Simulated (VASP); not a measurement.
# Ta8Se15 (a cell with a defect) in VASP: single point with PBEsol

Aim: the single point of Ta8Se15 (a cell with a defect) with PBEsol.

All numbers are computed with VASP 6.6.1; they aren't measurements. Logs are shortened: lines on timing, memory, paths and dates and some standing lists are left out, and cuts for length are marked.

## 1. The cell of the first run

The cell holds a defect, 23 atoms: a = 6.842 Å, b = 6.842 Å, c = 12.677 Å, α = 90.00°, β = 90.00°, γ = 120.00°.

## 2. Single point, PBEsol

INCAR reads:

```
PREC = Accurate
ENCUT = 520
EDIFF = 1E-6
ISMEAR = -1
SIGMA = 0.05
LREAL = Auto
LASPH = T
NELM = 100
ALGO = Normal
ISIF = 2
LWAVE = F
LCHARG = T
GGA = PS
LELF = T
LVHAR = T
NBANDS = 106
```

KPOINTS reads:

```
Automatic mesh
0
Gamma
  3 3 1
```

POSCAR reads:

```
Ta8Se15
1.0
    6.8421936900      0.0000014300      0.0000000000
   -3.4210956000      5.9255142700      0.0000000000
    0.0000000000      0.0000000000     12.6770044300
Ta Se
8 15
Direct
    0.0008430691     -0.0147097783      0.2515510677
   -0.0104365066     -0.0000580515      0.7559359195
    0.0141661595      0.5326175646      0.2225866541
    0.0062441450      0.5081531921      0.7554500003
    0.4802358120     -0.0136563145      0.2518388329
    0.5152607704     -0.0001999382      0.7559468842
    0.5092185024      0.5207897798      0.2337910361
    0.5137836183      0.5233542818      0.7562564211
    0.1677887866      0.3310610136      0.1147689904
    0.3399247926      0.1747464383      0.6336641313
    0.3390079716      0.1729408569      0.8815396462
    0.1740062020      0.8520750303      0.1025788077
    0.3372210370      0.6728922311      0.6227468045
    0.1247889492      0.7536062894      0.3853991712
    0.3370040092      0.6730199838      0.8889915644
    0.6591567725      0.3304801859      0.1146070436
    0.8417598120      0.1785967847      0.6218011553
    0.3677367859      0.2466585021      0.3792010981
    0.8415961335      0.1782936887      0.8883003916
    0.6801561512      0.8657218249      0.1140728480
    0.8399896929      0.6729596145      0.6228256875
    0.6728950104      0.8504784240      0.3806327454
    0.8401910981      0.6730873671      0.8889404482
```

Potentials or basis: VASP PAW PBE potentials, release 64 (Ta_pv, Se).

Command:

```
cat potpaw_PBE.64/Ta_pv/POTCAR potpaw_PBE.64/Se/POTCAR > POTCAR
mpirun -np 1 vasp_std > vasp.out
```

OUTCAR:

```text
PREC = Accurate
   ENCUT = 520
   EDIFF = 1E-6
   ISMEAR = -1
   LREAL = Auto
   LASPH = T
   NELM = 100
   ISIF = 2
   GGA = PS

 ion  position               nearest neighbor table
   1  0.001  0.985  0.252-  22 2.55  20 2.59  12 2.62   9 2.68  14 2.73  18 2.76   3 3.17   5 3.28
                             7 3.28   5 3.57   7 3.58
   2  0.990  1.000  0.756-  19 2.56  23 2.57  21 2.57  17 2.58  10 2.59  11 2.61   6 3.24   8 3.26
                             4 3.42   4 3.42   8 3.58   6 3.60
   3  0.014  0.533  0.223-  12 2.43  14 2.44   9 2.51  16 2.52   1 3.17   5 3.17   7 3.42   7 3.43

   4  0.006  0.508  0.755-  19 2.58  21 2.58  13 2.58  17 2.59  15 2.59  23 2.59   6 3.42   2 3.42
                             8 3.42   8 3.42   2 3.42   6 3.42
   5  0.480  0.986  0.252-  22 2.55  20 2.59  12 2.62  16 2.68  14 2.73  18 2.78   3 3.17   1 3.28
                             7 3.30   1 3.57   7 3.57
   6  0.515  1.000  0.756-  19 2.56  15 2.57  13 2.57  17 2.58  10 2.59  11 2.61   2 3.24   8 3.25
                             4 3.42   4 3.42   8 3.59   2 3.60
   7  0.509  0.521  0.234-  18 2.46  16 2.52   9 2.53  20 2.55  22 2.70   1 3.28   5 3.30   3 3.42
                             3 3.43   5 3.57   1 3.58
   8  0.514  0.523  0.756-  23 2.56  15 2.57  21 2.57  13 2.57  10 2.59  11 2.61   6 3.25   2 3.26
                             4 3.42   4 3.42   2 3.58   6 3.59
   9  0.168  0.331  0.115-   3 2.51   7 2.53   1 2.68
  10  0.340  0.175  0.634-   8 2.59   6 2.59   2 2.59
  11  0.339  0.173  0.882-   6 2.61   2 2.61   8 2.61
  12  0.174  0.852  0.103-   3 2.43   1 2.62   5 2.62
  13  0.337  0.673  0.623-   8 2.57   6 2.57   4 2.58
  14  0.125  0.754  0.385-   3 2.44   5 2.73   1 2.73
  15  0.337  0.673  0.889-   8 2.57   6 2.57   4 2.59
  16  0.659  0.330  0.115-   3 2.52   7 2.52   5 2.68
  17  0.842  0.179  0.622-   2 2.58   6 2.58   4 2.59
  18  0.368  0.247  0.379-   7 2.46   1 2.76   5 2.78
  19  0.842  0.178  0.888-   2 2.56   6 2.56   4 2.58
  20  0.680  0.866  0.114-   7 2.55   1 2.59   5 2.59
  21  0.840  0.673  0.623-   8 2.57   2 2.57   4 2.58
  22  0.673  0.850  0.381-   5 2.55   1 2.55   7 2.70
  23  0.840  0.673  0.889-   8 2.56   2 2.57   4 2.59

  LATTYP: Found a hexagonal cell.
 ALAT       =     6.8421936900
 C/A-ratio  =     1.8527690101

  Lattice vectors:

 A1 = (   6.8421936900,   0.0000014300,   0.0000000000)
 A2 = (  -3.4210956000,   5.9255142700,   0.0000000000)
 A3 = (   0.0000000000,   0.0000000000,  12.6770044300)

Analysis of symmetry for initial positions (statically):
=====================================================================
 Subroutine PRICEL returns:
 Original cell was already a primitive cell.

 Routine SETGRP: Setting up the symmetry group for a
 hexagonal supercell.

 Subroutine GETGRP returns: Found  1 space group operations
 (whereof  1 operations were pure point group operations)
 out of a pool of 24 trial point group operations.

The static configuration has the point symmetry C_1 .

Analysis of symmetry for dynamics (positions and initial velocities):
=====================================================================
 Subroutine PRICEL returns:
 Original cell was already a primitive cell.

 Routine SETGRP: Setting up the symmetry group for a
 hexagonal supercell.

 Subroutine GETGRP returns: Found  1 space group operations
 (whereof  1 operations were pure point group operations)
 out of a pool of 24 trial point group operations.

The dynamic configuration has the point symmetry C_1 .

 Subroutine INISYM returns: Found  1 space group operations
 (whereof  1 operations are pure point group operations),
 and found     1 'primitive' translations

----------------------------------------------------------------------------------------

                                     Primitive cell

  volume of cell :     513.9704

  direct lattice vectors                    reciprocal lattice vectors
     6.842193690  0.000001430  0.000000000     0.146151940  0.084380821  0.000000000
    -3.421095600  5.925514270  0.000000000    -0.000000035  0.168761703  0.000000000
     0.000000000  0.000000000 12.677004430     0.000000000  0.000000000  0.078882989

  length of vectors
     6.842193690  6.842193688 12.677004430     0.168761703  0.168761703  0.078882989

  position of ions in fractional coordinates (direct lattice)
     0.000843069  0.985290222  0.251551068
     0.989563493  0.999941949  0.755935919
     0.014166160  0.532617565  0.222586654
     0.006244145  0.508153192  0.755450000
     0.480235812  0.986343686  0.251838833
     0.515260770  0.999800062  0.755946884
[... 15 lines left out ...]
     0.672895010  0.850478424  0.380632745
     0.840191098  0.673087367  0.888940448

  ion indices of the primitive-cell ions
   primitive index   ion index
                 1           1
                 2           2
                 3           3
                 4           4
                 5           5
                 6           6
[... 15 lines left out ...]
                22          22
                23          23

----------------------------------------------------------------------------------------

 KPOINTS: Automatic mesh

Automatic generation of k-mesh.
 Grid dimensions read from file:
 generate k-points for:    3    3    1

 Generating k-lattice:

  Cartesian coordinates                     Fractional coordinates (reciprocal lattice)
     0.048717313  0.028126940  0.000000000     0.333333333 -0.000000000  0.000000000
    -0.000000012  0.056253901  0.000000000     0.000000000  0.333333333  0.000000000
     0.000000000  0.000000000  0.078882989     0.000000000  0.000000000  1.000000000

  Length of vectors
     0.056253901  0.056253901  0.078882989

  Shift w.r.t. Gamma in fractional coordinates (k-lattice)
     0.000000000  0.000000000  0.000000000

 Subroutine IBZKPT returns following result:
 ===========================================

 Found      5 irreducible k-points:

 Following reciprocal coordinates:
            Coordinates               Weight
  0.000000  0.000000  0.000000      1.000000
  0.333333  0.000000  0.000000      2.000000
  0.000000  0.333333  0.000000      2.000000
 -0.333333  0.333333  0.000000      2.000000
  0.333333  0.333333  0.000000      2.000000
   k-points           NKPTS =      5   k-points in BZ     NKDIM =      5   number of bands    NBANDS=    106
   number of dos      NEDOS =    301   number of ions     NIONS =     23
   total plane-waves  NPLWV = 279936
   dimension x,y,z NGX =    54 NGY =   54 NGZ =   96
   dimension x,y,z NGXF=   108 NGYF=  108 NGZF=  192
   ions per type =               8  15
   NGX,Y,Z   is equivalent  to a cutoff of  13.12, 13.12, 12.59 a.u.
   NGXF,Y,Z  is equivalent  to a cutoff of  26.24, 26.24, 25.18 a.u.
 SYSTEM =  unknown system
   PREC   = accura    normal or accurate (medium, high low for compatibility)
   ISTART =      0    job   : 0-new  1-cont  2-samecut
   ICHARG =      2    charge: 1-file 2-atom 10-const
   ISPIN  =      1    spin polarized calculation?
   LNONCOLLINEAR =      F non collinear calculations
   LSORBIT =      F    spin-orbit coupling
   LASPH  =      T    aspherical Exc in radial PAW
   ENCUT  =  520.0 eV  38.22 Ry    6.18 a.u.  12.72 12.72 23.57*2*pi/ulx,y,z
   NELM   =    100;   NELMIN=  2; NELMDL= -5     # of ELM steps
   EDIFF  = 0.1E-05   stopping-criterion for ELM
   LREAL  =      T    real-space projection
   EDIFFG = 0.1E-04   stopping-criterion for IOM
   NSW    =      0    number of steps for IOM
[... 5 lines left out ...]
   TEBEG  =    0.0;   TEEND  =   0.0 temperature during run
   PSTRESS=    0.0 pullay stress
   NELECT =     178.0000    total number of electrons
   NUPDOWN=      -1.0000    fix difference up-down
   EMIN   =  10.00;   EMAX   =-10.00  energy-range for DOS
   EFERMI =   0.00;   METHOD = LEGACY
   ISMEAR =    -1;   SIGMA  =   0.05  broadening in eV -4-tet -1-fermi 0-gaus
   EFERMI_NEDOS =   21; number of points for ismear=-14 and -15
   IALGO  =     38    algorithm
   IMIX   =      4    mixing-type and parameters
     AMIX     =   0.40;   BMIX     =  1.00
     AMIX_MAG =   1.60;   BMIX_MAG =  1.00
  volume/ion in A,a.u.               =      22.35       150.80
  Fermi-wavevector in a.u.,A,eV,Ry     =   1.149658  2.172539 17.983015  1.321714
  Thomas-Fermi vector in A             =   2.286327
   LORBIT       =      0    0 simple, 1 ext, 2 COOP (PROOUT), +10 PAW based schemes
   GGA     = PS    functional components
   LHFCALC =     F    Hartree Fock is set to
   AEXX    =    0.0000 exact exchange contribution
   IVDW    =     0    specifies the selected vdW correction
   LEPSILON=     F    determine dielectric tensor
   LRPA    =     F    only Hartree local field effects (RPA)
 non-spin polarized calculation
  energy-cutoff  :      520.00
  volume of cell :      513.97
 maximum number of plane-waves:     13860
 NGX is ok and might be reduce to    54
   NGX = 25   NGY = 25   NGZ = 47

 number of electron     177.9999997 magnetization

 Free energy of the ion-electron system (eV)
  ---------------------------------------------------
  ext. energy  EPLUGINS =         0.00000000
  ---------------------------------------------------
  free energy    TOTEN  =      -174.35814031 eV

  energy without entropy =     -174.25719644  energy(sigma->0) =     -174.30766837

 E-fermi :   4.0940     XC(G=0): -10.3527

 val. band max:        4.0870239165   @ k =   0.3333   0.3333   0.0000
 cond. band min:       4.1660380384   @ k =   0.0000   0.0000   0.0000
 fundamental gap:      0.0790141219
 Fermi energy:         4.0939595131

 k-point     1 :       0.0000    0.0000    0.0000
  band No.  band energies     occupation
      1     -31.1343      2.00000
      2     -31.1080      2.00000
      3     -31.0064      2.00000
      4     -30.9979      2.00000
      5     -30.9512      2.00000
      6     -30.8855      2.00000
[... 93 lines left out ...]
    100       6.8344      0.00000
    101       7.0124      0.00000

 k-point     2 :       0.3333    0.0000    0.0000
  band No.  band energies     occupation
      1     -31.1106      2.00000
      2     -31.0967      2.00000
      3     -30.9985      2.00000
      4     -30.9641      2.00000
      5     -30.9469      2.00000
      6     -30.9062      2.00000
[... 93 lines left out ...]
    100       6.6411      0.00000
    101       6.8201      0.00000

 k-point     3 :       0.0000    0.3333    0.0000
  band No.  band energies     occupation
      1     -31.1098      2.00000
      2     -31.0927      2.00000
      3     -31.0137      2.00000
      4     -30.9827      2.00000
      5     -30.9538      2.00000
      6     -30.8821      2.00000
[... 93 lines left out ...]
    100       6.7728      0.00000
    101       6.8263      0.00000

 k-point     4 :      -0.3333    0.3333    0.0000
  band No.  band energies     occupation
      1     -31.1100      2.00000
      2     -31.0968      2.00000
      3     -30.9984      2.00000
      4     -30.9643      2.00000
      5     -30.9481      2.00000
      6     -30.9059      2.00000
[... 93 lines left out ...]
    100       6.6332      0.00000
    101       6.8095      0.00000

 k-point     5 :       0.3333    0.3333    0.0000
  band No.  band energies     occupation
      1     -31.0937      2.00000
      2     -31.0902      2.00000
      3     -31.0021      2.00000
      4     -30.9670      2.00000
      5     -30.9370      2.00000
      6     -30.8983      2.00000
[... 93 lines left out ...]
    100       6.3959      0.00000
    101       6.4293      0.00000
 [bands above 101 left out]

------------------------ aborting loop because EDIFF is reached ----------------------------------------

  FORCE on cell =-STRESS in cart. coord.  units (eV):
  Direction    XX          YY          ZZ          XY          YZ          ZX
  --------------------------------------------------------------------------------------
  -------------------------------------------------------------------------------------
  Total       -4.6881165     -3.3679746      4.6022943      0.1274557     -0.0371062      0.0887413
  in kB      -14.6140596    -10.4988390     14.3465296      0.3973120     -0.1156694      0.2766293
  external PRESSURE =      -3.5887897 kB  Pullay stress =       0.0000000 kB

 VOLUME and BASIS-vectors are now :
 -----------------------------------------------------------------------------
  energy-cutoff  :      520.00
  volume of cell :      513.97
      direct lattice vectors                 reciprocal lattice vectors
     6.842193690  0.000001430  0.000000000     0.146151940  0.084380821  0.000000000
    -3.421095600  5.925514270  0.000000000    -0.000000035  0.168761703  0.000000000
     0.000000000  0.000000000 12.677004430     0.000000000  0.000000000  0.078882989

 POSITION                                       TOTAL-FORCE (eV/Angst)
 -----------------------------------------------------------------------------------
     -3.36500      5.83835      3.18891        -0.000738      0.004380      0.008601
      3.34989      5.92517      9.58300        -0.011762     -0.010065      0.001419
     -1.72521      3.15603      2.82173        -0.012675     -0.044808      0.020717
     -1.69572      3.01107      9.57684         0.000135      0.011180      0.002587
     -0.08851      5.84459      3.19256         0.002426      0.005509      0.010222
      0.10510      5.92433      9.58314         0.000954     -0.009242      0.001834
[... 15 lines left out ...]
      1.69451      5.03952      4.82528         0.000214     -0.006926      0.047634
      3.44605      3.98839     11.26910        -0.003135     -0.001703      0.054496
 -----------------------------------------------------------------------------------
    total drift:                                0.008839      0.044482     -0.019241

  FREE ENERGIE OF THE ION-ELECTRON SYSTEM (eV)
  ---------------------------------------------------
  free  energy   TOTEN  =      -174.3581403055 eV

  energy  without entropy=     -174.2571964383  energy(sigma->0) =     -174.30766837
```

It took 13 min on 1 thread of Intel Xeon Platinum 8488C (Sapphire Rapids), shared host; peak memory 0.65 GiB.

What came out:

* Free energy: -174.3581 eV
* Pressure: -0.4 GPa
* Largest force: 0.066 eV/Å
* Band gap on the k mesh: 0.05 eV

Forces on the atoms (eV/Å):
```
Ta  -0.001  0.004  0.009
Ta  -0.012 -0.010  0.001
Ta  -0.013 -0.045  0.021
Ta   0.000  0.011  0.003
Ta   0.002  0.006  0.010
Ta   0.001 -0.009  0.002
Ta   0.003  0.016  0.021
Ta  -0.001  0.006  0.000
Se   0.000 -0.009 -0.036
Se  -0.006 -0.004 -0.056
Se  -0.001  0.006  0.035
Se   0.006  0.014 -0.064
Se  -0.003  0.009 -0.050
Se  -0.002  0.021  0.048
Se   0.002  0.008  0.052
Se   0.007 -0.003 -0.047
Se  -0.003 -0.002 -0.055
Se   0.022 -0.027  0.051
Se  -0.004 -0.003  0.060
Se   0.001  0.014 -0.055
Se   0.003  0.005 -0.054
Se   0.000 -0.007  0.048
Se  -0.003 -0.002  0.054
```

Caveat: the k points lie up to 0.50 Å⁻¹ apart; the PAW data sets were made with another functional, which shifts forces and pressure a little; spin-orbit coupling is left out, which moves the levels of the heavy elements.

The gap in the log of VASP goes by the Fermi energy; the results here count the filled bands.